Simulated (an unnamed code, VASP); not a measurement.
**Bi: VASP beside the unnamed code**

```
CELL_PARAMETERS angstrom
4.67517 0.00000 0.00000
-2.33759 4.04882 0.00000
0.00000 0.00000 12.00643
ATOMIC_POSITIONS crystal
Bi 0.33333 0.66667 0.25000
Bi 0.66667 0.33333 0.75000
```

Change from the starting cell: strain +0.030 along x and y, +0.015 along z, atoms carried along.

Alike in both runs: task single point; functional r2SCAN; k mesh 12 × 12 × 4; occupations gaussian, width 0.15 eV; no spin polarisation.

|  | VASP | unnamed code |
| --- | --- | --- |
| version | VASP 6.6.1 | unnamed code |
| potentials or method | VASP PAW PBE potentials, release 64 (Bi_d) | scalar-relativistic, plane waves, PAW |
| plane-wave cutoff (eV) | 520 | 500 |
| valence electrons in the cell | 30 | 30 |

```csv
,VASP,unnamed code,unnamed code less VASP
gap on the k mesh at the Fermi level (eV),none,none,-
pressure (GPa),-3.0,-3.0,+0.02
"traceless stress, the component that is largest in VASP (GPa)",2.64,2.64,+0.001
```

VASP's potentials were made for PBE, not for r2SCAN. A gap of «none» marks a metal or a gap that the smearing closes.

Spin-orbit coupling is off throughout.

Run times:

- unnamed code: 40 s of wall time on 1 thread of an Arm Neoverse V2, started by `dft run input.yaml --threads 1 --pin off --max-ram 2560MiB --backend cpu --events-out ev --progress --plain --runs-dir out`.

Each time is that of a single run on a host shared with other jobs, which can slow it. A time includes anything else that the run computed. The unnamed code was a development build.
